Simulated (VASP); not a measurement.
Input of a VASP 6.6.1 run:

The input INCAR:

```
SYSTEM = Ti
ALGO = Normal ; DIPOL = 0.5 0.5 0.500
EDIFF = 1E-6 ; EDIFFG = -0.01
ENCUT = 520 ; GGA = PS
IBRION = 2 ; IDIPOL = 3
ISIF = 2 ; ISMEAR = -1
KPAR = 4 ; LASPH = .TRUE.
LCHARG = .FALSE. ; LDIPOL = .TRUE.
LREAL = .FALSE. ; LWAVE = .FALSE.
NELM = 100 ; NSW = 32
PREC = Accurate ; SIGMA = 0.08
```

File KPOINTS:

```
k-points
0
G
  13 13 1
  0 0 0
```

POSCAR

```
Ti
1.0
    2.9016173135      0.0000000000      0.0000000000
   -1.4508086568      2.5128743056      0.0000000000
    0.0000000000      0.0000000000     25.1816000000
Ti
5
Direct
    0.0000000000      0.0000000000      0.3220957446
    0.3333333333      0.6666666667      0.4070184690
    0.0000000000      0.0000000000      0.5000000363
    0.3333333333      0.6666666667      0.5929814985
    0.0000000000      0.0000000000      0.6779042514
```

Potentials or basis: VASP PAW PBE potentials, release 64 (Ti_sv).

Run with:

```sh
$ cat potpaw_PBE.64/Ti_sv/POTCAR > POTCAR
$ mpirun -np 4 vasp_std > vasp.out
```

Q: What does it give for the band gap on the k mesh?

A: Zero (bands 30 and 31 overlap by 1.03 eV).

Q: What does it give for the energy gained by relaxing?

A: 0.0 meV/atom.

Forces on the atoms (eV/Å):
```
Ti   0.000  0.000  0.008
Ti   0.000  0.000 -0.005
Ti   0.000  0.000  0.000
Ti   0.000  0.000  0.005
Ti   0.000  0.000 -0.008
```

Caveat: the PAW data sets were made with another functional, which shifts forces and pressure a little.

The PBEsol relaxation behind this (5 atoms in its input) took 3.4 min of wall time on 4 MPI ranks of virtual AMD Turin. The host was shared with other jobs, which can slow a run.
